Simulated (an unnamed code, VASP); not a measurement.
Mg2NCl in VASP and in the unnamed code

```xyz
4
Lattice="1.6597 0.9582 6.0077 -1.6597 0.9582 6.0077 0.0000 -1.9164 6.0077" Properties=species:S:1:pos:R:3 pbc="T T T"
Mg    0.0000    0.0000    4.0153
Mg    0.0000    0.0000   14.0077
N     0.0000    0.0000    9.0115
Cl    0.0000    0.0000    0.0000
```

Alike in both runs: task single point; functional PBE; k mesh 12 × 12 × 12; occupations gaussian, width 0.02 eV; no spin polarisation.

|  | VASP | unnamed code |
| --- | --- | --- |
| version | VASP 6.6.1 | unnamed code |
| potentials or method | VASP PAW PBE potentials, release 64 (Mg, N, Cl) | scalar-relativistic, plane waves, PAW |
| plane-wave cutoff (eV) | 520 | 420 |
| valence electrons in the cell | 16 | 32 |

```tsv
	VASP	unnamed code	unnamed code less VASP
gap on the k mesh at the Fermi level (eV)	2.20	2.24	+0.042
pressure (GPa)	-0.4	0.0	+0.33
traceless stress, the component that is largest in VASP (GPa)	-0.11	0.00	+0.105
rms of the force components (eV/Å)	0.022	0.001	-0.0202
```

Atom by atom the forces differ by 0.020 eV/Å (rms over components). VASP's potentials hold 16 valence electrons a cell and the unnamed code's 32, so a difference there can come from the potentials and not from the codes.

How long it took:

- unnamed code: 7.1 s of wall time on 4 threads of an AMD EPYC 7R43 (Zen 3), started by `dft run input.yaml --threads 4 --pin off --max-ram 9216MiB --backend cpu --events-out ev --progress --plain --runs-dir out`.

Each time is that of a single run on a host shared with other jobs, which can slow it. A run may also have computed things that aren't shown. The unnamed code was a development build.
